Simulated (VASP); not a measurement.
# NaSi16C16 (a cell with a defect) in VASP: further runs

NaSi16C16 (a cell with a defect) is run at these levels: PBE; tasks: single point.

All numbers are computed with VASP 6.6.1; they aren't measurements. Logs are shortened: lines on timing, memory, paths and dates and some standing lists are left out, and cuts for length are marked.

## (1) The cell of the first run

The cell holds a defect, 33 atoms: a = 6.188 Å, b = 6.188 Å, c = 10.129 Å, α = 90.00°, β = 90.00°, γ = 120.00°.

## (2) Single point, PBE

File INCAR:

```
SYSTEM = NaSi16C16
  PREC = Accurate
  ENCUT = 520
  EDIFF = 1E-7
  ISMEAR = -1
  SIGMA = 0.01
  LREAL = Auto
  LASPH = .TRUE.
  NELM = 100
  ALGO = Normal
  ISIF = 2
  LWAVE = .FALSE.
  LCHARG = .FALSE.
  GGA = PE
  NBANDS = 90
  NELECT = 134.0
```

File KPOINTS:

```
Automatic mesh
0
Gamma
  1 1 1
  0.25 0.25 0.25
```

File POSCAR:

```
NaSi16C16
1.0
    6.1879230296      0.0000000560      0.0000000000
   -3.0939615633      5.3588985123      0.0000000000
    0.0000000000      0.0000000000     10.1287833600
Si C Na
16 16 1
Direct
    0.3458933809      0.1542638200      0.9458616360
    0.1656575009      0.3340150256      0.4365102971
   -0.0049922769     -0.0115311275      0.6818984992
   -0.0012386388      0.0005297485      0.1885081022
    0.3474562179      0.6889855922      0.9454698115
    0.1645676565      0.8335026781      0.4361572116
   -0.0038524550      0.5026248361      0.6818480836
   -0.0009747704      0.5003479682      0.1884944124
    0.8107941371      0.1525265339      0.9454458852
    0.6661144983      0.3351189566      0.4361646123
    0.5000220596     -0.0010519246      0.6807736163
    0.4986418788      0.0006728148      0.1990769067
    0.8349054731      0.6650773234      0.9372835147
    0.6659837522      0.8336425148      0.4361741230
    0.5105390702      0.5040279266      0.6818829342
    0.4987777009      0.5004879186      0.1885246882
    0.3397088330      0.1595977625      0.7485702163
    0.1647604481      0.3346465471      0.2497105884
   -0.0005518838     -0.0004033540      0.4985242729
    0.0004368974     -0.0006814329      0.0006177708
    0.3412891487      0.6764464595      0.7483230189
    0.1622360934      0.8334874536      0.2505587877
   -0.0003103716      0.5001750381      0.4983381925
    0.0008609815      0.4989759633      0.0008062279
    0.8224317432      0.1574763096      0.7483930616
    0.6660300027      0.3372829752      0.2505223233
    0.4997320436      0.0001136239      0.4965131955
    0.5003054693     -0.0003778094      0.0142231772
    0.8351312896      0.6640152533      0.7497362731
    0.6656955498      0.8337453545      0.2504782008
    0.5001258873      0.5003316946      0.4985234184
    0.5007790475      0.4994856931      0.0006969409
    0.1677481975      0.3317623394      0.8429047376
```

Potentials or basis: VASP PAW PBE potentials, release 64 (Si, C, Na_pv).

Started as:

```sh
$ cat potpaw_PBE.64/Si/POTCAR potpaw_PBE.64/C/POTCAR potpaw_PBE.64/Na_pv/POTCAR > POTCAR
$ mpirun -np 1 vasp_std > vasp.out
```

OUTCAR:

```text
SYSTEM = NaSi16C16
   PREC = Accurate
   ENCUT = 520
   EDIFF = 1E-7
   ISMEAR = -1
   LREAL = Auto
   LASPH = .TRUE.
   NELM = 100
   ISIF = 2
   GGA = PE
   NELECT = 134.0

 ion  position               nearest neighbor table
   1  0.346  0.154  0.946-  28 1.80  32 1.93  20 1.94  17 2.00  33 2.17   9 2.88   5 2.88  12 3.05
                            16 3.08   4 3.08  13 3.10  13 3.10
   2  0.166  0.334  0.437-  23 1.89  18 1.89  19 1.90  31 1.90   7 3.08   8 3.08  16 3.08   4 3.08
                            10 3.09   6 3.09  14 3.09  14 3.09   6 3.09  10 3.09  15 3.10   3 3.10
   3  0.995  0.988  0.682-  19 1.86  29 1.87  25 1.95  17 1.97  33 2.46  15 3.00   7 3.01   6 3.04
                            14 3.05  11 3.09  11 3.10   2 3.10  13 3.11
   4  0.999  0.001  0.189-  22 1.88  30 1.89  18 1.89  20 1.90   9 3.06  14 3.08   6 3.08   2 3.08
                             1 3.08   8 3.09  16 3.09  16 3.09  12 3.09   8 3.10  12 3.10  13 3.12
   5  0.347  0.689  0.945-  28 1.80  32 1.92  24 1.94  21 2.00  33 2.18   9 2.87   1 2.88  12 3.06
                            16 3.06   8 3.09  13 3.09  13 3.10
   6  0.165  0.834  0.436-  22 1.88  19 1.88  23 1.89  27 1.90  12 3.00   3 3.04   7 3.06  11 3.06
                             4 3.08   8 3.08  10 3.08  14 3.09   2 3.09   2 3.09  14 3.10  10 3.10
   7  0.996  0.503  0.682-  23 1.86  29 1.86  21 1.97  25 1.97  33 2.46  15 3.01   3 3.01  10 3.05
                             6 3.06   2 3.08  11 3.09  11 3.09  13 3.11
   8  0.999  0.500  0.188-  18 1.88  26 1.89  22 1.89  24 1.90  10 3.08   6 3.08   2 3.08   9 3.09
                             5 3.09  16 3.09   4 3.09  13 3.10  12 3.10   4 3.10  16 3.10  12 3.10
   9  0.811  0.153  0.945-  28 1.80  20 1.92  24 1.94  25 2.00  33 2.18   5 2.87   1 2.88   4 3.06
[... 19 lines left out ...]
  21  0.341  0.676  0.748-  11 1.86  15 1.95   7 1.97   5 2.00  33 2.08
  22  0.162  0.833  0.251-  12 1.88   4 1.88   6 1.88   8 1.89
  23  1.000  0.500  0.498-   7 1.86   2 1.89   6 1.89  10 1.90
  24  0.001  0.499  0.001-  13 1.89   8 1.90   9 1.94   5 1.94  33 2.40
  25  0.822  0.157  0.748-  11 1.86   3 1.95   7 1.97   9 2.00  33 2.08
  26  0.666  0.337  0.251-  12 1.88  16 1.88  10 1.88   8 1.89
  27  0.500  0.000  0.497-  11 1.87  14 1.88  10 1.90   6 1.90
  28  0.500  1.000  0.014-   1 1.80   9 1.80   5 1.80  12 1.87
  29  0.835  0.664  0.750-   7 1.86   3 1.87  15 1.87  13 1.90
  30  0.666  0.834  0.250-  12 1.86  14 1.88   4 1.89  16 1.89
  31  0.500  0.500  0.499-  15 1.86  10 1.88  14 1.89   2 1.90
  32  0.501  0.499  0.001-  13 1.90  16 1.90   5 1.92   1 1.93  33 2.40
  33  0.168  0.332  0.843-  17 2.08  21 2.08  25 2.08   1 2.17   9 2.18   5 2.18  20 2.39  32 2.40
                            24 2.40   7 2.46  15 2.46   3 2.46

  LATTYP: Found a hexagonal cell.
 ALAT       =     6.1879230296
 C/A-ratio  =     1.6368631787

  Lattice vectors:

 A1 = (   6.1879230296,   0.0000000560,   0.0000000000)
 A2 = (  -3.0939615633,   5.3588985123,   0.0000000000)
 A3 = (   0.0000000000,   0.0000000000,  10.1287833600)

Analysis of symmetry for initial positions (statically):
=====================================================================
 Subroutine PRICEL returns:
 Original cell was already a primitive cell.

 Routine SETGRP: Setting up the symmetry group for a
 hexagonal supercell.

 Subroutine GETGRP returns: Found  1 space group operations
 (whereof  1 operations were pure point group operations)
 out of a pool of 24 trial point group operations.

The static configuration has the point symmetry C_1 .

Analysis of symmetry for dynamics (positions and initial velocities):
=====================================================================
 Subroutine PRICEL returns:
 Original cell was already a primitive cell.

 Routine SETGRP: Setting up the symmetry group for a
 hexagonal supercell.

 Subroutine GETGRP returns: Found  1 space group operations
 (whereof  1 operations were pure point group operations)
 out of a pool of 24 trial point group operations.

The dynamic configuration has the point symmetry C_1 .

 Subroutine INISYM returns: Found  1 space group operations
 (whereof  1 operations are pure point group operations),
 and found     1 'primitive' translations

----------------------------------------------------------------------------------------

                                     Primitive cell

  volume of cell :     335.8750

  direct lattice vectors                    reciprocal lattice vectors
     6.187923030  0.000000056  0.000000000     0.161605112  0.093302757  0.000000000
    -3.093961563  5.358898512  0.000000000    -0.000000002  0.186605511  0.000000000
     0.000000000  0.000000000 10.128783360     0.000000000  0.000000000  0.098728541

  length of vectors
[... 81 lines left out ...]
 Generating k-lattice:

  Cartesian coordinates                     Fractional coordinates (reciprocal lattice)
     0.161605112  0.093302757  0.000000000     1.000000000  0.000000000  0.000000000
    -0.000000002  0.186605511  0.000000000    -0.000000000  1.000000000  0.000000000
     0.000000000  0.000000000  0.098728541     0.000000000  0.000000000  1.000000000

  Length of vectors
     0.186605511  0.186605511  0.098728541

  Shift w.r.t. Gamma in fractional coordinates (k-lattice)
     0.250000000  0.250000000  0.250000000

 Subroutine IBZKPT returns following result:
 ===========================================

 Found      6 irreducible k-points:

 Following reciprocal coordinates:
            Coordinates               Weight
  0.250000  0.250000  0.250000      2.000000
 -0.250000  0.500000  0.250000      2.000000
  0.500000  0.250000  0.250000      2.000000
 -0.250000 -0.250000  0.250000      2.000000
  0.250000  0.500000  0.250000      2.000000
  0.500000 -0.250000  0.250000      2.000000
   k-points           NKPTS =      6   k-points in BZ     NKDIM =      6   number of bands    NBANDS=     90
   number of dos      NEDOS =    301   number of ions     NIONS =     33
   total plane-waves  NPLWV = 184320
   dimension x,y,z NGX =    48 NGY =   48 NGZ =   80
   dimension x,y,z NGXF=    96 NGYF=   96 NGZF=  160
   ions per type =              16  16   1
   NGX,Y,Z   is equivalent  to a cutoff of  12.90, 12.90, 13.13 a.u.
   NGXF,Y,Z  is equivalent  to a cutoff of  25.79, 25.79, 26.26 a.u.
 SYSTEM =  NaSi16C16
   PREC   = accura    normal or accurate (medium, high low for compatibility)
   ISTART =      0    job   : 0-new  1-cont  2-samecut
   ICHARG =      2    charge: 1-file 2-atom 10-const
   ISPIN  =      1    spin polarized calculation?
   LNONCOLLINEAR =      F non collinear calculations
   LSORBIT =      F    spin-orbit coupling
   LASPH  =      T    aspherical Exc in radial PAW
   ENCUT  =  520.0 eV  38.22 Ry    6.18 a.u.  11.51 11.51 18.83*2*pi/ulx,y,z
   NELM   =    100;   NELMIN=  2; NELMDL= -5     # of ELM steps
   EDIFF  = 0.1E-06   stopping-criterion for ELM
   LREAL  =      T    real-space projection
   EDIFFG = 0.1E-05   stopping-criterion for IOM
   NSW    =      0    number of steps for IOM
   IBRION =     -1    ionic relax: 0-MD 1-quasi-New 2-CG
   NFREE  =      0    steps in history (QN), initial steepest desc. (CG)
   ISIF   =      2    stress and relaxation
   ISYM   =      2    0-nonsym 1-usesym 2-fastsym
   POTIM  = 0.5000    time-step for ionic-motion
   TEBEG  =    0.0;   TEEND  =   0.0 temperature during run
   PSTRESS=    0.0 pullay stress
   NELECT =     134.0000    total number of electrons
   NUPDOWN=      -1.0000    fix difference up-down
   EMIN   =  10.00;   EMAX   =-10.00  energy-range for DOS
   EFERMI =   0.00;   METHOD = LEGACY
   ISMEAR =    -1;   SIGMA  =   0.01  broadening in eV -4-tet -1-fermi 0-gaus
   EFERMI_NEDOS =   21; number of points for ismear=-14 and -15
   IALGO  =     38    algorithm
   IMIX   =      4    mixing-type and parameters
     AMIX     =   0.40;   BMIX     =  1.00
     AMIX_MAG =   1.60;   BMIX_MAG =  1.00
  volume/ion in A,a.u.               =      10.18        68.68
  Fermi-wavevector in a.u.,A,eV,Ry     =   1.205176  2.277453 19.761775  1.452450
  Thomas-Fermi vector in A             =   2.340880
   LORBIT       =      0    0 simple, 1 ext, 2 COOP (PROOUT), +10 PAW based schemes
   GGA     = PE    functional components
   LHFCALC =     F    Hartree Fock is set to
   AEXX    =    0.0000 exact exchange contribution
   IVDW    =     0    specifies the selected vdW correction
   LEPSILON=     F    determine dielectric tensor
   LRPA    =     F    only Hartree local field effects (RPA)
 non-spin polarized calculation
  energy-cutoff  :      520.00
  volume of cell :      335.88
 maximum number of plane-waves:      9024
 NGX is ok and might be reduce to    48

 number of electron     133.9999999 magnetization

 Free energy of the ion-electron system (eV)
  ---------------------------------------------------
  ext. energy  EPLUGINS =         0.00000000
  ---------------------------------------------------
  free energy    TOTEN  =      -251.86369114 eV

  energy without entropy =     -251.86369114  energy(sigma->0) =     -251.86369114

 E-fermi :   7.9032     XC(G=0): -11.4114

 val. band max:        7.5878184366   @ k =  -0.2500  -0.2500   0.2500
 cond. band min:      11.7015097313   @ k =   0.5000  -0.2500   0.2500
 fundamental gap:      4.1136912947
 Fermi energy:         7.9032157973

 k-point     1 :       0.2500    0.2500    0.2500
  band No.  band energies     occupation
      1     -15.5166      2.00000
      2     -15.5145      2.00000
      3     -15.4142      2.00000
      4      -6.3845      2.00000
      5      -5.8060      2.00000
      6      -5.3961      2.00000
[... 481 lines left out ...]
     78      13.7598      0.00000
     79      13.8293      0.00000
 [bands above 79 left out]

------------------------ aborting loop because EDIFF is reached ----------------------------------------

  FORCE on cell =-STRESS in cart. coord.  units (eV):
  Direction    XX          YY          ZZ          XY          YZ          ZX
  --------------------------------------------------------------------------------------
  -------------------------------------------------------------------------------------
  Total        0.7624077     -0.7318262      7.8035164     -1.2640901     -0.1306431      0.0879721
  in kB        3.6368062     -3.4909274     37.2240144     -6.0299108     -0.6231883      0.4196411
  external PRESSURE =      12.4566311 kB  Pullay stress =       0.0000000 kB

 VOLUME and BASIS-vectors are now :
 -----------------------------------------------------------------------------
  energy-cutoff  :      520.00
  volume of cell :      335.88
      direct lattice vectors                 reciprocal lattice vectors
     6.187923030  0.000000056  0.000000000     0.161605112  0.093302757  0.000000000
    -3.093961563  5.358898512  0.000000000    -0.000000002  0.186605511  0.000000000
     0.000000000  0.000000000 10.128783360     0.000000000  0.000000000  0.098728541

 POSITION                                       TOTAL-FORCE (eV/Angst)
 -----------------------------------------------------------------------------------
      1.66308      0.82668      9.58043        -0.036240      0.001798     -0.041127
     -0.00835      1.78995      4.42132         0.116355     -0.068469     -0.003907
      3.09875      5.29710      6.90680         0.095571     -0.024550      0.000131
      6.17862      0.00284      1.90936        -0.089478      0.063495     -0.005581
      0.01834      3.69220      9.57646        -0.189938      0.062104      0.043213
     -1.56049      4.46666      4.41774         0.105343     -0.046011      0.000240
[... 25 lines left out ...]
      1.55339      2.67669      0.00706         0.058900     -0.022189      0.033523
      0.01155      1.77788      8.53760        -0.093750      0.040810      0.010180
 -----------------------------------------------------------------------------------
    total drift:                                0.028541     -0.013758      0.021395

  FREE ENERGIE OF THE ION-ELECTRON SYSTEM (eV)
  ---------------------------------------------------
  free  energy   TOTEN  =      -251.8636911426 eV

  energy  without entropy=     -251.8636911426  energy(sigma->0) =     -251.86369114
```

Wall time 8.1 min (1 thread of Intel Xeon Platinum 8488C (Sapphire Rapids), shared host); peak memory 0.46 GiB.

What came out:

```yaml
Free_energy: -251.8637 eV
Largest_force: 0.215 eV/Å
```

Forces on the atoms (eV/Å):
```
Si  -0.036  0.002 -0.041
Si   0.116 -0.068 -0.004
Si   0.096 -0.025  0.000
Si  -0.089  0.063 -0.006
Si  -0.190  0.062  0.043
Si   0.105 -0.046  0.000
Si   0.047 -0.014 -0.032
Si  -0.089  0.064 -0.014
Si  -0.148  0.113  0.054
Si   0.107 -0.059 -0.008
Si   0.079 -0.043 -0.005
Si  -0.095  0.073 -0.021
Si  -0.073  0.042 -0.004
Si   0.121 -0.060 -0.012
Si   0.082 -0.047 -0.003
Si  -0.091  0.073  0.001
C   -0.007 -0.001 -0.025
C    0.166 -0.100  0.004
C   -0.088  0.049 -0.003
C    0.057 -0.060  0.049
C   -0.149  0.076 -0.011
C    0.171 -0.087 -0.011
C   -0.087  0.029  0.037
C    0.069 -0.037 -0.043
C   -0.118  0.124 -0.014
C    0.155 -0.121  0.002
C   -0.113  0.050  0.009
C    0.111 -0.079 -0.003
C   -0.166  0.087  0.004
C    0.182 -0.112  0.019
C   -0.089  0.033 -0.007
C    0.059 -0.022  0.034
Na  -0.094  0.041  0.010
```

Caveat: the k points lie up to 0.59 Å⁻¹ apart; the cell carries a net charge on a neutralising background, which shifts energy and pressure; the cell is charged against a uniform background, so pressure and absolute levels hang on convention.

## (3) Single point, PBE

File INCAR:

```
SYSTEM = NaSi16C16
PREC = Accurate
ENCUT = 520
EDIFF = 1E-7
ISMEAR = -1
SIGMA = 0.01
LREAL = Auto
LASPH = .True.
NELM = 100
ALGO = Normal
ISIF = 2
LWAVE = .False.
LCHARG = .False.
GGA = PE
NBANDS = 90
NELECT = 134.0
```

KPOINTS is that of step 2.

File POSCAR:

```
NaSi16C16
1.0
    6.1879230300      0.0000000600      0.0000000000
   -3.0939615600      5.3588985100      0.0000000000
    0.0000000000      0.0000000000     10.1287833600
Si C Na
16 16 1
Direct
    0.3360646278      0.1663332178      0.9371894948
    0.1671928557      0.3348839826      0.4360860588
    0.0116865370      0.0053336029      0.6818052826
    0.0000898923      0.0017830688      0.1884624758
    0.3119689563      0.6538492447      0.9453813648
    0.1673283425      0.8364029747      0.4360583121
    0.0011048747      0.5002188785      0.6806480467
   -0.0001346535      0.5019721139      0.1989929992
    0.8487414302      0.1903022822      0.9453958704
    0.6657708207      0.3347686131      0.4360371876
    0.4972434382      0.0038834045      0.6817551560
    0.5003405369      0.0016255034      0.1883819552
    0.8469988205      0.6555455929      0.9458190282
    0.6668608621      0.8352602614      0.4364417976
    0.4961018258      0.4897435910      0.6818011302
    0.5000353542      0.5018460638      0.1884365285
    0.3362942728      0.1653045715      0.7496383148
    0.1668826430      0.3350121234      0.2503929565
    0.0013703283      0.0015857097      0.4984333088
    0.0019219931      0.0007681879      0.0006288372
    0.3235408314      0.6587231623      0.7482793890
    0.1672624659      0.8385610739      0.2504102913
    0.0009491374      0.5013868621      0.4964009363
    0.0014567336      0.5009210564      0.0141363880
    0.8425141631      0.1777619709      0.7482347671
    0.6634169357      0.3347332157      0.2504385029
    0.5009415467      0.0014663032      0.4982378612
    0.5020020976      0.0002658378      0.0006802193
    0.8408384963      0.6608243363      0.7485096482
    0.6660123686      0.8359185269      0.2496260596
    0.5007100157      0.5008706859      0.4984156876
    0.5015364269      0.5006134000      0.0005256191
   -0.3311137221     -0.1669526122      0.8427106207
```

Potentials or basis: VASP PAW PBE potentials, release 64 (Si, C, Na_pv).

Started as:

```sh
$ cat potpaw_PBE.64/Si/POTCAR potpaw_PBE.64/C/POTCAR potpaw_PBE.64/Na_pv/POTCAR > POTCAR
$ mpirun -np 1 vasp_std > vasp.out
```

It took 7.8 min on 1 thread of Intel Xeon Platinum 8488C (Sapphire Rapids), shared host; peak memory 0.47 GiB.

It converged, with:

```yaml
Free_energy: -251.8631 eV
Largest_force: 0.216 eV/Å
```

Forces on the atoms (eV/Å):
```
Si  -0.075  0.048 -0.005
Si   0.120 -0.057 -0.014
Si   0.091 -0.048 -0.006
Si  -0.103  0.074 -0.004
Si  -0.146  0.114  0.045
Si   0.112 -0.057 -0.007
Si   0.088 -0.039  0.000
Si  -0.096  0.069 -0.023
Si  -0.198  0.055  0.035
Si   0.110 -0.045  0.001
Si   0.053 -0.010 -0.034
Si  -0.101  0.061 -0.016
Si  -0.037  0.005 -0.049
Si   0.117 -0.063 -0.009
Si   0.104 -0.023 -0.002
Si  -0.100  0.059 -0.012
C   -0.164  0.091  0.007
C    0.185 -0.110  0.019
C   -0.097  0.034 -0.002
C    0.066 -0.026  0.029
C   -0.121  0.130 -0.010
C    0.163 -0.123  0.007
C   -0.119  0.046  0.017
C    0.115 -0.086 -0.002
C   -0.151  0.077 -0.015
C    0.172 -0.088 -0.004
C   -0.098  0.024  0.039
C    0.082 -0.038 -0.038
C   -0.009  0.008 -0.031
C    0.167 -0.096  0.004
C   -0.101  0.036  0.003
C    0.064 -0.068  0.052
Na  -0.093  0.044  0.025
```

Levels at points of the mesh, in eV from the Fermi level:
```
           k point  band 64  band 65  band 66  band 67  band 68  band 69  band 70  band 71
(0.25, 0.25, 0.25)    -0.88    -0.84    -0.66    -0.32     3.81     3.90     4.15     4.31
```

Caveat: the k points lie up to 0.59 Å⁻¹ apart; the cell carries a net charge on a neutralising background, which shifts energy and pressure; the cell is charged against a uniform background, so pressure and absolute levels hang on convention.

(Continued in part 2 of 2.)
